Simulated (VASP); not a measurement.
# Mg (P6_3/mmc) in VASP: notebook

Mg is run at these levels: LDA; tasks: single point.

Everything below comes from runs of VASP 6.6.1. Logs are shortened: lines on timing, memory, paths and dates and some standing lists are left out, and cuts for length are marked.

### Step 1. The cell of the first run

It takes space group P6_3/mmc (No. 194, hexagonal). The conventional cell has a = 3.137 Å, b = 3.137 Å, c = 5.079 Å, α = 90.00°, β = 90.00°, γ = 120.00°. Mg (site symmetry -6m2) has 12 Mg at 3.12 to 3.14 Å within 4.1 Å.

### Step 2. Single point, LDA

INCAR

```
ALGO = Normal
EDIFF = 1E-6
ENCUT = 600
GGA = CA
GGA_COMPAT = F
ISIF = 2
ISMEAR = -1
LASPH = T
LCHARG = F
LREAL = F
LWAVE = F
NBANDS = 9
NELM = 120
PREC = Accurate
SIGMA = 0.1
```

KPOINTS

```
k-points
0
Gamma
  13 13 7
```

POSCAR

```
Mg
1.0
    1.5683539307     -2.7164686922      0.0000000000
    1.5683539307      2.7164686922      0.0000000000
    0.0000000000      0.0000000000      5.0790567535
Mg
2
Direct
    0.6666666670      0.3333333330      0.2500000000
    0.3333333330      0.6666666670      0.7500000000
```

Potentials or basis: VASP PAW LDA potentials, release 64 (Mg).

Started as:

```console
cat potpaw_LDA.64/Mg/POTCAR > POTCAR
mpirun -np 1 vasp_std > vasp.out
```

OUTCAR:

```text
EDIFF = 1E-6
   ENCUT = 600
   GGA = CA
   ISIF = 2
   ISMEAR = -1
   LASPH = T
   LREAL = F
   NELM = 120
   PREC = Accurate

 ion  position               nearest neighbor table
   1  0.667  0.333  0.250-   2 3.12   2 3.12   2 3.12   2 3.12   2 3.12   2 3.12
   2  0.333  0.667  0.750-   1 3.12   1 3.12   1 3.12   1 3.12   1 3.12   1 3.12

  LATTYP: Found a hexagonal cell.
 ALAT       =     3.1367078614
 C/A-ratio  =     1.6192316843

  Lattice vectors:

 A1 = (   1.5683539307,  -2.7164686922,   0.0000000000)
 A2 = (   1.5683539307,   2.7164686922,   0.0000000000)
 A3 = (   0.0000000000,   0.0000000000,   5.0790567535)

Analysis of symmetry for initial positions (statically):
=====================================================================
 Subroutine PRICEL returns:
 Original cell was already a primitive cell.

 Routine SETGRP: Setting up the symmetry group for a
 hexagonal supercell.

 Subroutine GETGRP returns: Found 24 space group operations
 (whereof 12 operations were pure point group operations)
 out of a pool of 24 trial point group operations.

The static configuration has the point symmetry D_3d.
 The point group associated with its full space group is D_6h.

Analysis of symmetry for dynamics (positions and initial velocities):
=====================================================================
 Subroutine PRICEL returns:
 Original cell was already a primitive cell.

 Routine SETGRP: Setting up the symmetry group for a
 hexagonal supercell.

 Subroutine GETGRP returns: Found 24 space group operations
 (whereof 12 operations were pure point group operations)
 out of a pool of 24 trial point group operations.

The dynamic configuration has the point symmetry D_3d.
 The point group associated with its full space group is D_6h.

 Subroutine INISYM returns: Found 24 space group operations
 (whereof 12 operations are pure point group operations),
 and found     1 'primitive' translations

----------------------------------------------------------------------------------------

                                     Primitive cell

  volume of cell :      43.2775

  direct lattice vectors                    reciprocal lattice vectors
     1.568353931 -2.716468692  0.000000000     0.318805590 -0.184062493  0.000000000
     1.568353931  2.716468692  0.000000000     0.318805590  0.184062493  0.000000000
     0.000000000  0.000000000  5.079056753     0.000000000  0.000000000  0.196886951

  length of vectors
     3.136707861  3.136707861  5.079056753     0.368124986  0.368124986  0.196886951

  position of ions in fractional coordinates (direct lattice)
     0.666666667  0.333333333  0.250000000
     0.333333333  0.666666667  0.750000000

  ion indices of the primitive-cell ions
   primitive index   ion index
                 1           1
                 2           2

----------------------------------------------------------------------------------------

 KPOINTS: k-points

Automatic generation of k-mesh.
 Grid dimensions read from file:
 generate k-points for:   13   13    7

 Generating k-lattice:

  Cartesian coordinates                     Fractional coordinates (reciprocal lattice)
     0.024523507 -0.014158653  0.000000000     0.076923077  0.000000000  0.000000000
     0.024523507  0.014158653  0.000000000     0.000000000  0.076923077  0.000000000
     0.000000000  0.000000000  0.028126707     0.000000000  0.000000000  0.142857143

  Length of vectors
     0.028317307  0.028317307  0.028126707

  Shift w.r.t. Gamma in fractional coordinates (k-lattice)
     0.000000000  0.000000000  0.000000000

 Subroutine IBZKPT returns following result:
 ===========================================

 Found     84 irreducible k-points:

 Following reciprocal coordinates:
            Coordinates               Weight
  0.000000  0.000000  0.000000      1.000000
  0.076923 -0.000000  0.000000      6.000000
  0.153846  0.000000  0.000000      6.000000
  0.230769 -0.000000  0.000000      6.000000
  0.307692  0.000000  0.000000      6.000000
  0.384615  0.000000  0.000000      6.000000
[... 16 lines left out ...]
  0.076923 -0.000000  0.142857     12.000000
  0.153846  0.000000  0.142857     12.000000
 [... further k-points ...]
   k-points           NKPTS =     84   k-points in BZ     NKDIM =     84   number of bands    NBANDS=      9
   number of dos      NEDOS =    301   number of ions     NIONS =      2
   total plane-waves  NPLWV =  32928
   dimension x,y,z NGX =    28 NGY =   28 NGZ =   42
   dimension x,y,z NGXF=    56 NGYF=   56 NGZF=   84
   ions per type =               2
   NGX,Y,Z   is equivalent  to a cutoff of  14.84, 14.84, 13.75 a.u.
   NGXF,Y,Z  is equivalent  to a cutoff of  29.68, 29.68, 27.49 a.u.
 SYSTEM =  unknown system
   PREC   = accura    normal or accurate (medium, high low for compatibility)
   ISTART =      0    job   : 0-new  1-cont  2-samecut
   ICHARG =      2    charge: 1-file 2-atom 10-const
   ISPIN  =      1    spin polarized calculation?
   LNONCOLLINEAR =      F non collinear calculations
   LSORBIT =      F    spin-orbit coupling
   LASPH  =      T    aspherical Exc in radial PAW
   ENCUT  =  600.0 eV  44.10 Ry    6.64 a.u.   6.26  6.26 10.14*2*pi/ulx,y,z
   NELM   =    120;   NELMIN=  2; NELMDL= -5     # of ELM steps
   EDIFF  = 0.1E-05   stopping-criterion for ELM
   LREAL  =      F    real-space projection
[... 7 lines left out ...]
   TEBEG  =    0.0;   TEEND  =   0.0 temperature during run
   PSTRESS=    0.0 pullay stress
   NELECT =       4.0000    total number of electrons
   NUPDOWN=      -1.0000    fix difference up-down
   EMIN   =  10.00;   EMAX   =-10.00  energy-range for DOS
   EFERMI =   0.00;   METHOD = LEGACY
   ISMEAR =    -1;   SIGMA  =   0.10  broadening in eV -4-tet -1-fermi 0-gaus
   EFERMI_NEDOS =   21; number of points for ismear=-14 and -15
   IALGO  =     38    algorithm
   IMIX   =      4    mixing-type and parameters
     AMIX     =   0.40;   BMIX     =  1.00
     AMIX_MAG =   1.60;   BMIX_MAG =  1.00
  volume/ion in A,a.u.               =      21.64       146.03
  Fermi-wavevector in a.u.,A,eV,Ry     =   0.740186  1.398749  7.454297  0.547875
  Thomas-Fermi vector in A             =   1.834528
   LORBIT       =      0    0 simple, 1 ext, 2 COOP (PROOUT), +10 PAW based schemes
   GGA     = CA    functional components
   LHFCALC =     F    Hartree Fock is set to
   AEXX    =    0.0000 exact exchange contribution
   IVDW    =     0    specifies the selected vdW correction
   LEPSILON=     F    determine dielectric tensor
   LRPA    =     F    only Hartree local field effects (RPA)
 non-spin polarized calculation
  energy-cutoff  :      600.00
  volume of cell :       43.28
 maximum number of plane-waves:      1472
 NGX is ok and might be reduce to    28

 number of electron       4.0000000 magnetization

 Free energy of the ion-electron system (eV)
  ---------------------------------------------------
  ext. energy  EPLUGINS =         0.00000000
  ---------------------------------------------------
  free energy    TOTEN  =        -3.62910211 eV

  energy without entropy =       -3.59775267  energy(sigma->0) =       -3.61342739

 E-fermi :   2.8134     XC(G=0):  -8.8722

 val. band max:        2.8022482944   @ k =   0.3077   0.0000   0.0000
 cond. band min:       2.8146021866   @ k =   0.4615   0.0000   0.2857
 fundamental gap:      0.0123538922
 Fermi energy:         2.8134457414

 k-point     1 :       0.0000    0.0000    0.0000
  band No.  band energies     occupation
      1      -4.3941      2.00000
      2       1.0492      2.00000
      3       1.5349      1.99999
      4      13.9940      0.00000
      5      13.9940      0.00000
      6      14.1523      0.00000
      7      14.1523      0.00000
      8      14.9597      0.00000
      9      16.6826      0.00000

 k-point     2 :       0.0769   -0.0000    0.0000
  band No.  band energies     occupation
      1      -4.2733      2.00000
      2       1.1585      2.00000
      3       1.6520      1.99998
      4      11.8922      0.00000
      5      12.8794      0.00000
      6      13.7211      0.00000
      7      15.4278      0.00000
      8      15.8189      0.00000
      9      16.6862      0.00000

 k-point     3 :       0.1538    0.0000    0.0000
  band No.  band energies     occupation
      1      -3.9119      2.00000
      2       1.4867      2.00000
      3       1.9993      1.99942
      4       9.4884      0.00000
      5      11.8846      0.00000
      6      12.5702      0.00000
      7      14.3469      0.00000
      8      15.2052      0.00000
      9      16.5380      0.00000

 k-point     4 :       0.2308   -0.0000    0.0000
  band No.  band energies     occupation
      1      -3.3127      2.00000
      2       2.0344      1.99917
      3       2.5598      1.85332
      4       7.2319      0.00000
      5      11.0893      0.00000
      6      11.3386      0.00000
      7      12.0789      0.00000
      8      13.7087      0.00000
      9      15.6836      0.00000
[... 205 lines left out ...]
 k-point    22 :       0.0000    0.0000    0.1429
  band No.  band energies     occupation
      1      -4.2749      2.00000
      2      -0.2038      2.00000
      3       2.9915      0.28850
      4      13.8041      0.00000
      5      14.0855      0.00000
      6      14.0855      0.00000
      7      14.2281      0.00000
      8      14.2281      0.00000
      9      16.7740      0.00000

 k-point    23 :       0.0769   -0.0000    0.1429
  band No.  band energies     occupation
      1      -4.1542      2.00000
      2      -0.0890      2.00000
      3       3.1024      0.10530
      4      11.9700      0.00000
      5      12.9745      0.00000
      6      13.5988      0.00000
      7      14.3744      0.00000
      8      15.4102      0.00000
      9      16.0430      0.00000

 k-point    24 :       0.1538    0.0000    0.1429
  band No.  band energies     occupation
      1      -3.7933      2.00000
      2       0.2543      2.00000
      3       3.4318      0.00412
      4       9.5883      0.00000
      5      11.9820      0.00000
      6      12.4433      0.00000
      7      13.5031      0.00000
      8      15.0166      0.00000
      9      15.3764      0.00000

 [... further k-points ...]

------------------------ aborting loop because EDIFF is reached ----------------------------------------

  FORCE on cell =-STRESS in cart. coord.  units (eV):
  Direction    XX          YY          ZZ          XY          YZ          ZX
  --------------------------------------------------------------------------------------
  -------------------------------------------------------------------------------------
  Total       -0.0710792     -0.0710792     -0.1077310      0.0000000     -0.0000000      0.0000000
  in kB       -2.6314256     -2.6314256     -3.9883149      0.0000000     -0.0000000      0.0000000
  external PRESSURE =      -3.0837221 kB  Pullay stress =       0.0000000 kB

 VOLUME and BASIS-vectors are now :
 -----------------------------------------------------------------------------
  energy-cutoff  :      600.00
  volume of cell :       43.28
      direct lattice vectors                 reciprocal lattice vectors
     1.568353931 -2.716468692  0.000000000     0.318805590 -0.184062493  0.000000000
     1.568353931  2.716468692  0.000000000     0.318805590  0.184062493  0.000000000
     0.000000000  0.000000000  5.079056753     0.000000000  0.000000000  0.196886951

 POSITION                                       TOTAL-FORCE (eV/Angst)
 -----------------------------------------------------------------------------------
      1.56835     -0.90549      1.26976         0.000000      0.000000      0.000000
      1.56835      0.90549      3.80929        -0.000000     -0.000000      0.000000
 -----------------------------------------------------------------------------------
    total drift:                                0.000000     -0.000000      0.000000

  FREE ENERGIE OF THE ION-ELECTRON SYSTEM (eV)
  ---------------------------------------------------
  free  energy   TOTEN  =        -3.6291021147 eV

  energy  without entropy=       -3.5977526735  energy(sigma->0) =       -3.61342739
```

It took 23 s on 1 thread of Intel Xeon 8481C, shared host; peak memory 0.17 GiB.

What came out:

```
Free energy            : -3.6291 eV
Pressure               : -0.3 GPa
Band gap on the k mesh : zero (bands 2 and 3 overlap by 2.41 eV)
```

### Step 3. Single point, LDA

INCAR

```
SYSTEM = Mg
PREC = Accurate
ENCUT = 600
EDIFF = 1E-6
ISMEAR = -1
SIGMA = 0.1
LREAL = .False.
LASPH = .True.
NELM = 120
ALGO = Normal
ISIF = 2
LWAVE = .False.
LCHARG = .True.
LELF = .True.
LVHAR = .True.
NBANDS = 9
GGA_COMPAT = .False.
```

KPOINTS

```
Automatic mesh
0
Gamma
  16 16 9
  0 0 0
```

POSCAR

```
Mg
1.0
    3.1367078614      0.0000000000      0.0000000000
   -1.5683539307      2.7164686922      0.0000000000
    0.0000000000      0.0000000000      5.0790567535
Mg
2
Direct
    0.3333333333      0.6666666667      0.2500000000
    0.6666666667      0.3333333333      0.7500000000
```

Potentials or basis: VASP PAW LDA potentials, release 64 (Mg).

Started as:

```console
cat potpaw_LDA.64/Mg/POTCAR > POTCAR
mpirun -np 1 vasp_std > vasp.out
```

OUTCAR:

```text
SYSTEM = Mg
   PREC = Accurate
   ENCUT = 600
   EDIFF = 1E-6
   ISMEAR = -1
   LREAL = .False.
   LASPH = .True.
   NELM = 120
   ISIF = 2

 ion  position               nearest neighbor table
   1  0.333  0.667  0.250-   2 3.12   2 3.12   2 3.12   2 3.12   2 3.12   2 3.12
   2  0.667  0.333  0.750-   1 3.12   1 3.12   1 3.12   1 3.12   1 3.12   1 3.12

  LATTYP: Found a hexagonal cell.
 ALAT       =     3.1367078614
 C/A-ratio  =     1.6192316843

  Lattice vectors:

 A1 = (   3.1367078614,   0.0000000000,   0.0000000000)
 A2 = (  -1.5683539307,   2.7164686922,   0.0000000000)
 A3 = (   0.0000000000,   0.0000000000,   5.0790567535)

Analysis of symmetry for initial positions (statically):
=====================================================================
 Subroutine PRICEL returns:
 Original cell was already a primitive cell.

 Routine SETGRP: Setting up the symmetry group for a
 hexagonal supercell.

 Subroutine GETGRP returns: Found 24 space group operations
 (whereof 12 operations were pure point group operations)
 out of a pool of 24 trial point group operations.

The static configuration has the point symmetry D_3d.
 The point group associated with its full space group is D_6h.

Analysis of symmetry for dynamics (positions and initial velocities):
=====================================================================
 Subroutine PRICEL returns:
 Original cell was already a primitive cell.

 Routine SETGRP: Setting up the symmetry group for a
 hexagonal supercell.

 Subroutine GETGRP returns: Found 24 space group operations
 (whereof 12 operations were pure point group operations)
 out of a pool of 24 trial point group operations.

The dynamic configuration has the point symmetry D_3d.
 The point group associated with its full space group is D_6h.

 Subroutine INISYM returns: Found 24 space group operations
 (whereof 12 operations are pure point group operations),
[... 119 lines left out ...]
  Thomas-Fermi vector in A             =   1.834528
   LORBIT       =      0    0 simple, 1 ext, 2 COOP (PROOUT), +10 PAW based schemes
   GGA     = CA    functional components
   LHFCALC =     F    Hartree Fock is set to
   AEXX    =    0.0000 exact exchange contribution
   IVDW    =     0    specifies the selected vdW correction
   LEPSILON=     F    determine dielectric tensor
   LRPA    =     F    only Hartree local field effects (RPA)
 non-spin polarized calculation
  energy-cutoff  :      600.00
  volume of cell :       43.28
 maximum number of plane-waves:      1466
 NGX is ok and might be reduce to    28

 number of electron       4.0000000 magnetization

 Free energy of the ion-electron system (eV)
  ---------------------------------------------------
  ext. energy  EPLUGINS =         0.00000000
  ---------------------------------------------------
  free energy    TOTEN  =        -3.63008205 eV

  energy without entropy =       -3.60073543  energy(sigma->0) =       -3.61540874

 E-fermi :   2.7927     XC(G=0):  -8.8722

 val. band max:        2.7704396908   @ k =   0.3125   0.3125   0.2222
 cond. band min:       2.7949177358   @ k =   0.2500   0.1875   0.1111
 fundamental gap:      0.0244780450
 Fermi energy:         2.7926581379

 k-point     1 :       0.0000    0.0000    0.0000
  band No.  band energies     occupation
      1      -4.3941      2.00000
      2       1.0490      2.00000
      3       1.5351      1.99999
      4      13.9941      0.00000
      5      13.9941      0.00000
      6      14.1523      0.00000
      7      14.1523      0.00000
      8      14.9597      0.00000
      9      16.6824      0.00000
[... 265 lines left out ...]
 k-point    24 :       0.2500    0.1875    0.0000
  band No.  band energies     occupation
      1      -1.4895      2.00000
      2       3.7274      0.00017
      3       3.8254      0.00007
      4       4.9150      0.00000
      5       6.1165      0.00000
      6       9.5206      0.00000
      7      10.5354      0.00000
      8      10.8606      0.00000
      9      12.0053      0.00000

 [... further k-points ...]

------------------------ aborting loop because EDIFF is reached ----------------------------------------

  FORCE on cell =-STRESS in cart. coord.  units (eV):
  Direction    XX          YY          ZZ          XY          YZ          ZX
  --------------------------------------------------------------------------------------
  -------------------------------------------------------------------------------------
  Total       -0.0840239     -0.0840239     -0.0925821     -0.0000000      0.0000000      0.0000000
  in kB       -3.1106534     -3.1106534     -3.4274861     -0.0000000      0.0000000      0.0000000
  external PRESSURE =      -3.2162643 kB  Pullay stress =       0.0000000 kB

 VOLUME and BASIS-vectors are now :
 -----------------------------------------------------------------------------
  energy-cutoff  :      600.00
  volume of cell :       43.28
      direct lattice vectors                 reciprocal lattice vectors
     3.136707861  0.000000000  0.000000000     0.318805590  0.184062493  0.000000000
    -1.568353931  2.716468692  0.000000000     0.000000000  0.368124986  0.000000000
     0.000000000  0.000000000  5.079056753     0.000000000  0.000000000  0.196886951

 POSITION                                       TOTAL-FORCE (eV/Angst)
 -----------------------------------------------------------------------------------
     -0.00000      1.81098      1.26976         0.000000     -0.000000      0.000000
      1.56835      0.90549      3.80929        -0.000000      0.000000      0.000000
 -----------------------------------------------------------------------------------
    total drift:                                0.000000     -0.000000      0.000000

  FREE ENERGIE OF THE ION-ELECTRON SYSTEM (eV)
  ---------------------------------------------------
  free  energy   TOTEN  =        -3.6300820481 eV

  energy  without entropy=       -3.6007354313  energy(sigma->0) =       -3.61540874
```

stdout:

```text
POSCAR found type information on POSCAR Mg
 POSCAR found :  1 types and       2 ions
 scaLAPACK will be used
 LDA part: xc-table for (Slater(with rela. corr.)+CA(PZ))
 , standard interpolation
 POSCAR, INCAR and KPOINTS ok, starting setup
 FFT: planning ... GRIDC
 FFT: planning ... GRID_SOFT
 FFT: planning ... GRID
 WAVECAR not read
 entering main loop
```

Wall time 41 s (1 thread of Intel Xeon (Emerald Rapids), shared host); peak memory 0.2 GiB.

Results:

```
Free energy            : -3.6301 eV
Pressure               : -0.3 GPa
Band gap on the k mesh : zero (bands 2 and 3 overlap by 2.26 eV)
```

Levels at points of the mesh, in eV from the Fermi level:
| k point | band 1 | band 2 | band 3 | band 4 | band 5 | band 6 |
| --- | --- | --- | --- | --- | --- | --- |
| (0.00, 0.00, 0.00) | -7.19 | -1.74 | -1.26 | 11.20 | 11.20 | 11.36 |
| (0.50, 0.00, 0.00) | -2.24 | -2.22 | 2.74 | 3.08 | 3.41 | 3.82 |

The gap in the log of VASP goes by the Fermi energy; the results here count the filled bands.